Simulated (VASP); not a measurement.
# ZnS (P6_3mc) in VASP: single point with r2SCAN

Aim: the single point of ZnS with r2SCAN.

All numbers are computed with VASP 6.6.1; they aren't measurements. Logs are shortened: lines on timing, memory, paths and dates and some standing lists are left out, and cuts for length are marked.

## 1. The cell of the first run

Symmetry: P6_3mc, No. 186, hexagonal system. Conventional cell: a = 3.740 Å, b = 3.740 Å, c = 6.140 Å, α = 90.00°, β = 90.00°, γ = 120.00°. Within 3.0 Å of Zn (site symmetry 3m) lie 4 S at 2.29 to 2.30 Å. Within 3.0 Å of S (site symmetry 3m) lie 4 Zn at 2.29 to 2.30 Å.

## 2. Single point, r2SCAN

Input file POSCAR:

```
ZnS
1.0
    3.7400435060      0.0000000000      0.0000000000
   -1.8700217530      3.2389726874      0.0000000000
    0.0000000000      0.0000000000      6.1402311821
Zn S
2 2
Direct
    0.3333333333      0.6666666667      0.0055567543
    0.6666666667      0.3333333333      0.5055567543
    0.3333333333      0.6666666667      0.3794432457
    0.6666666667      0.3333333333      0.8794432457
```

Input file INCAR.step1:

```
SYSTEM = ZnS
PREC = Accurate
ENCUT = 550
ISMEAR = 0
SIGMA = 0.01
LREAL = .False.
LASPH = .True.
NELM = 120
NBANDS = 26
GGA = PE
ALGO = Normal
EDIFF = 1E-5
LWAVE = .True.
LCHARG = .False.
GGA_COMPAT = .False.
```

Input file INCAR.step2:

```
SYSTEM = ZnS
PREC = Accurate
ENCUT = 550
EDIFF = 1E-6
ISMEAR = 0
SIGMA = 0.01
LREAL = .False.
LASPH = .True.
NELM = 120
ALGO = Normal
ISIF = 2
LWAVE = .False.
LCHARG = .False.
METAGGA = R2SCAN
LMIXTAU = .True.
NBANDS = 26
ISTART = 1
GGA_COMPAT = .False.
```

Input file KPOINTS:

```
Automatic mesh
0
Gamma
  7 7 4
  0 0 0
```

Potentials or basis: VASP PAW PBE potentials, release 64 (Zn, S).

The run is started by

```
> cat potpaw_PBE.64/Zn/POTCAR potpaw_PBE.64/S/POTCAR > POTCAR
> cp INCAR.step1 INCAR
> mpirun -np 1 vasp_std > vasp.out
> cp INCAR.step2 INCAR
> mpirun -np 1 vasp_std > vasp.out
```

OUTCAR:

```text
SYSTEM = ZnS
   PREC = Accurate
   ENCUT = 550
   EDIFF = 1E-6
   ISMEAR = 0
   LREAL = .False.
   LASPH = .True.
   NELM = 120
   ISIF = 2
   METAGGA = R2SCAN
   ISTART = 1

 ion  position               nearest neighbor table
   1  0.333  0.667  0.006-   4 2.29   4 2.29   4 2.29   3 2.30
   2  0.667  0.333  0.506-   3 2.29   3 2.29   3 2.29   4 2.30
   3  0.333  0.667  0.379-   2 2.29   2 2.29   2 2.29   1 2.30
   4  0.667  0.333  0.879-   1 2.29   1 2.29   1 2.29   2 2.30

  LATTYP: Found a hexagonal cell.
 ALAT       =     3.7400435060
 C/A-ratio  =     1.6417539454

  Lattice vectors:

 A1 = (   3.7400435060,   0.0000000000,   0.0000000000)
 A2 = (  -1.8700217530,   3.2389726874,   0.0000000000)
 A3 = (   0.0000000000,   0.0000000000,   6.1402311821)

Analysis of symmetry for initial positions (statically):
=====================================================================
 Subroutine PRICEL returns:
 Original cell was already a primitive cell.

 Routine SETGRP: Setting up the symmetry group for a
 hexagonal supercell.

 Subroutine GETGRP returns: Found 12 space group operations
 (whereof  6 operations were pure point group operations)
 out of a pool of 24 trial point group operations.

The static configuration has the point symmetry C_3v.
 The point group associated with its full space group is C_6v.

Analysis of symmetry for dynamics (positions and initial velocities):
=====================================================================
 Subroutine PRICEL returns:
 Original cell was already a primitive cell.

 Routine SETGRP: Setting up the symmetry group for a
 hexagonal supercell.

 Subroutine GETGRP returns: Found 12 space group operations
 (whereof  6 operations were pure point group operations)
 out of a pool of 24 trial point group operations.

The dynamic configuration has the point symmetry C_3v.
 The point group associated with its full space group is C_6v.

 Subroutine INISYM returns: Found 12 space group operations
 (whereof  6 operations are pure point group operations),
 and found     1 'primitive' translations

----------------------------------------------------------------------------------------

                                     Primitive cell

  volume of cell :      74.3821

  direct lattice vectors                    reciprocal lattice vectors
     3.740043506  0.000000000  0.000000000     0.267376569  0.154369934  0.000000000
    -1.870021753  3.238972687  0.000000000     0.000000000  0.308739868  0.000000000
     0.000000000  0.000000000  6.140231182     0.000000000  0.000000000  0.162860318

  length of vectors
     3.740043506  3.740043506  6.140231182     0.308739868  0.308739868  0.162860318

  position of ions in fractional coordinates (direct lattice)
     0.333333333  0.666666667  0.005556754
     0.666666667  0.333333333  0.505556754
     0.333333333  0.666666667  0.379443246
     0.666666667  0.333333333  0.879443246

  ion indices of the primitive-cell ions
   primitive index   ion index
                 1           1
                 2           2
                 3           3
                 4           4

----------------------------------------------------------------------------------------

 KPOINTS: Automatic mesh

Automatic generation of k-mesh.
 Grid dimensions read from file:
 generate k-points for:    7    7    4

 Generating k-lattice:

  Cartesian coordinates                     Fractional coordinates (reciprocal lattice)
     0.038196653  0.022052848  0.000000000     0.142857143  0.000000000  0.000000000
     0.000000000  0.044105695  0.000000000     0.000000000  0.142857143  0.000000000
     0.000000000  0.000000000  0.040715079     0.000000000  0.000000000  0.250000000

  Length of vectors
     0.044105695  0.044105695  0.040715079

  Shift w.r.t. Gamma in fractional coordinates (k-lattice)
     0.000000000  0.000000000  0.000000000

 Subroutine IBZKPT returns following result:
 ===========================================

 Found     24 irreducible k-points:

 Following reciprocal coordinates:
            Coordinates               Weight
  0.000000  0.000000  0.000000      1.000000
  0.142857 -0.000000  0.000000      6.000000
  0.285714 -0.000000  0.000000      6.000000
  0.428571  0.000000  0.000000      6.000000
  0.142857  0.142857  0.000000      6.000000
  0.285714  0.142857  0.000000     12.000000
[... 16 lines left out ...]
  0.428571  0.142857  0.500000      6.000000
  0.285714  0.285714  0.500000      6.000000
   k-points           NKPTS =     24   k-points in BZ     NKDIM =     24   number of bands    NBANDS=     26
   number of dos      NEDOS =    301   number of ions     NIONS =      4
   total plane-waves  NPLWV =  43200
   dimension x,y,z NGX =    30 NGY =   30 NGZ =   48
   dimension x,y,z NGXF=    60 NGYF=   60 NGZF=   96
   ions per type =               2   2
   NGX,Y,Z   is equivalent  to a cutoff of  13.34, 13.34, 13.00 a.u.
   NGXF,Y,Z  is equivalent  to a cutoff of  26.67, 26.67, 25.99 a.u.
 SYSTEM =  ZnS
   PREC   = accura    normal or accurate (medium, high low for compatibility)
   ISTART =      1    job   : 0-new  1-cont  2-samecut
   ICHARG =      0    charge: 1-file 2-atom 10-const
   ISPIN  =      1    spin polarized calculation?
   LNONCOLLINEAR =      F non collinear calculations
   LSORBIT =      F    spin-orbit coupling
   LASPH  =      T    aspherical Exc in radial PAW
   ENCUT  =  550.0 eV  40.42 Ry    6.36 a.u.   7.15  7.15 11.74*2*pi/ulx,y,z
   NELM   =    120;   NELMIN=  2; NELMDL=  0     # of ELM steps
   EDIFF  = 0.1E-05   stopping-criterion for ELM
   LREAL  =      F    real-space projection
   EDIFFG = 0.1E-04   stopping-criterion for IOM
   NSW    =      0    number of steps for IOM
   IBRION =     -1    ionic relax: 0-MD 1-quasi-New 2-CG
   NFREE  =      0    steps in history (QN), initial steepest desc. (CG)
   ISIF   =      2    stress and relaxation
   ISYM   =      2    0-nonsym 1-usesym 2-fastsym
   POTIM  = 0.5000    time-step for ionic-motion
   TEBEG  =    0.0;   TEEND  =   0.0 temperature during run
   PSTRESS=    0.0 pullay stress
   NELECT =      36.0000    total number of electrons
   NUPDOWN=      -1.0000    fix difference up-down
   EMIN   =  10.00;   EMAX   =-10.00  energy-range for DOS
   EFERMI =   0.00;   METHOD = LEGACY
   ISMEAR =     0;   SIGMA  =   0.01  broadening in eV -4-tet -1-fermi 0-gaus
   EFERMI_NEDOS =   21; number of points for ismear=-14 and -15
   IALGO  =     38    algorithm
   IMIX   =      4    mixing-type and parameters
     AMIX     =   0.40;   BMIX     =  1.00
     AMIX_MAG =   1.60;   BMIX_MAG =  1.00
  volume/ion in A,a.u.               =      18.60       125.49
  Fermi-wavevector in a.u.,A,eV,Ry     =   1.285344  2.428948 22.478317  1.652110
  Thomas-Fermi vector in A             =   2.417484
   LORBIT       =      0    0 simple, 1 ext, 2 COOP (PROOUT), +10 PAW based schemes
   METAGGA = R2SCAN    functional components
   LHFCALC =     F    Hartree Fock is set to
   AEXX    =    0.0000 exact exchange contribution
   IVDW    =     0    specifies the selected vdW correction
   LEPSILON=     F    determine dielectric tensor
   LRPA    =     F    only Hartree local field effects (RPA)
 non-spin polarized calculation
 Gauss-broadening in eV      SIGMA  =   0.01
  energy-cutoff  :      550.00
  volume of cell :       74.38
 maximum number of plane-waves:      2198
 NGX is ok and might be reduce to    30

 number of electron      35.9999989 magnetization

 Free energy of the ion-electron system (eV)
  ---------------------------------------------------
  ext. energy  EPLUGINS =         0.00000000
  ---------------------------------------------------
  free energy    TOTEN  =       -37.66858184 eV

  energy without entropy =      -37.66858184  energy(sigma->0) =      -37.66858184

 E-fermi :   2.5123     XC(G=0): -10.5801

 val. band max:        2.4290754603   @ k =   0.0000   0.0000   0.0000
 cond. band min:       5.4687920424   @ k =   0.0000   0.0000   0.0000
 fundamental gap:      3.0397165821
 Fermi energy:         2.5123241160

 k-point     1 :       0.0000    0.0000    0.0000
  band No.  band energies     occupation
      1     -11.7211      2.00000
      2     -10.6593      2.00000
      3      -4.3388      2.00000
      4      -4.3185      2.00000
      5      -4.3185      2.00000
      6      -4.2176      2.00000
[... 18 lines left out ...]
     25      10.6834      0.00000
     26      12.5644      0.00000

 k-point     2 :       0.1429   -0.0000    0.0000
  band No.  band energies     occupation
      1     -11.5680      2.00000
      2     -10.5740      2.00000
      3      -4.3356      2.00000
      4      -4.3038      2.00000
      5      -4.2878      2.00000
      6      -4.2009      2.00000
[... 18 lines left out ...]
     25      11.3605      0.00000
     26      11.4136      0.00000

 k-point     3 :       0.2857   -0.0000    0.0000
  band No.  band energies     occupation
      1     -11.1719      2.00000
      2     -10.3930      2.00000
      3      -4.3442      2.00000
      4      -4.2508      2.00000
      5      -4.2295      2.00000
      6      -4.1076      2.00000
[... 18 lines left out ...]
     25      11.8042      0.00000
     26      12.3011      0.00000

 k-point     4 :       0.4286    0.0000    0.0000
  band No.  band energies     occupation
      1     -10.7524      2.00000
      2     -10.2999      2.00000
      3      -4.3215      2.00000
      4      -4.1970      2.00000
      5      -4.1448      2.00000
      6      -3.9729      2.00000
[... 18 lines left out ...]
     25      12.1513      0.00000
     26      14.5762      0.00000

 k-point     5 :       0.1429    0.1429    0.0000
  band No.  band energies     occupation
      1     -11.2918      2.00000
      2     -10.4403      2.00000
      3      -4.3200      2.00000
      4      -4.2674      2.00000
      5      -4.2533      2.00000
      6      -4.1606      2.00000
[... 18 lines left out ...]
     25      11.3475      0.00000
     26      11.9939      0.00000

 k-point     6 :       0.2857    0.1429    0.0000
  band No.  band energies     occupation
      1     -10.8678      2.00000
      2     -10.3075      2.00000
      3      -4.2916      2.00000
      4      -4.2101      2.00000
      5      -4.1691      2.00000
      6      -4.0475      2.00000
[... 427 lines left out ...]
 k-point    21 :       0.1429    0.1429    0.5000
  band No.  band energies     occupation
      1     -10.8912      2.00000
      2     -10.8912      2.00000
      3      -4.3378      2.00000
      4      -4.3378      2.00000
      5      -4.2014      2.00000
      6      -4.2014      2.00000
[... 18 lines left out ...]
     25      11.3132      0.00000
     26      11.3132      0.00000

 k-point    22 :       0.2857    0.1429    0.5000
  band No.  band energies     occupation
      1     -10.5880      2.00000
      2     -10.5880      2.00000
      3      -4.3029      2.00000
      4      -4.3029      2.00000
      5      -4.1082      2.00000
      6      -4.1082      2.00000
[... 18 lines left out ...]
     25      11.7581      0.00000
     26      11.7581      0.00000

 k-point    23 :       0.4286    0.1429    0.5000
  band No.  band energies     occupation
      1     -10.4408      2.00000
      2     -10.4408      2.00000
      3      -4.2824      2.00000
      4      -4.2824      2.00000
      5      -4.0905      2.00000
      6      -4.0905      2.00000
[... 18 lines left out ...]
     25      13.0508      0.00000
     26      13.0508      0.00000

 k-point    24 :       0.2857    0.2857    0.5000
  band No.  band energies     occupation
      1     -10.4084      2.00000
      2     -10.4084      2.00000
      3      -4.2119      2.00000
      4      -4.2119      2.00000
      5      -4.1141      2.00000
      6      -4.1141      2.00000
[... 18 lines left out ...]
     25      12.0881      0.00000
     26      12.0881      0.00000

------------------------ aborting loop because EDIFF is reached ----------------------------------------

  FORCE on cell =-STRESS in cart. coord.  units (eV):
  Direction    XX          YY          ZZ          XY          YZ          ZX
  --------------------------------------------------------------------------------------
  -------------------------------------------------------------------------------------
  Total        2.1138668      2.1138668      2.1745065      0.0000000      0.0000000      0.0000000
  in kB       45.5322942     45.5322942     46.8384614      0.0000000      0.0000000      0.0000000
  external PRESSURE =      45.9676833 kB  Pullay stress =       0.0000000 kB

 VOLUME and BASIS-vectors are now :
 -----------------------------------------------------------------------------
  energy-cutoff  :      550.00
  volume of cell :       74.38
      direct lattice vectors                 reciprocal lattice vectors
     3.740043506  0.000000000  0.000000000     0.267376569  0.154369934  0.000000000
    -1.870021753  3.238972687  0.000000000     0.000000000  0.308739868  0.000000000
     0.000000000  0.000000000  6.140231182     0.000000000  0.000000000  0.162860318

 POSITION                                       TOTAL-FORCE (eV/Angst)
 -----------------------------------------------------------------------------------
     -0.00000      2.15932      0.03412         0.000000     -0.000000     -0.006144
      1.87002      1.07966      3.10424        -0.000000      0.000000     -0.006144
     -0.00000      2.15932      2.32987         0.000000      0.000000      0.006144
      1.87002      1.07966      5.39998        -0.000000      0.000000      0.006144
 -----------------------------------------------------------------------------------
    total drift:                               -0.000000     -0.000000     -0.043380

  FREE ENERGIE OF THE ION-ELECTRON SYSTEM (eV)
  ---------------------------------------------------
  free  energy   TOTEN  =       -37.6685818442 eV

  energy  without entropy=      -37.6685818442  energy(sigma->0) =      -37.66858184
```

It took 3.5 min on 1 thread of Intel Xeon 8481C, shared host; peak memory 0.22 GiB.

What came out:

```
Free energy            : -37.6686 eV
Pressure               : 4.6 GPa
Largest force          : 0.006 eV/Å
Band gap on the k mesh : 3.04 eV
```

Forces in eV/Å, atoms in the order of the input:
```
Zn   0.000  0.000 -0.006
Zn   0.000  0.000 -0.006
S    0.000  0.000  0.006
S    0.000  0.000  0.006
```

Stress tensor (GPa, compression positive):
```
4.55 0.00 0.00
0.00 4.55 0.00
0.00 0.00 4.68
```

Caveat: the cell stands under pressure; the PAW data sets were made with another functional, which shifts forces and pressure a little.
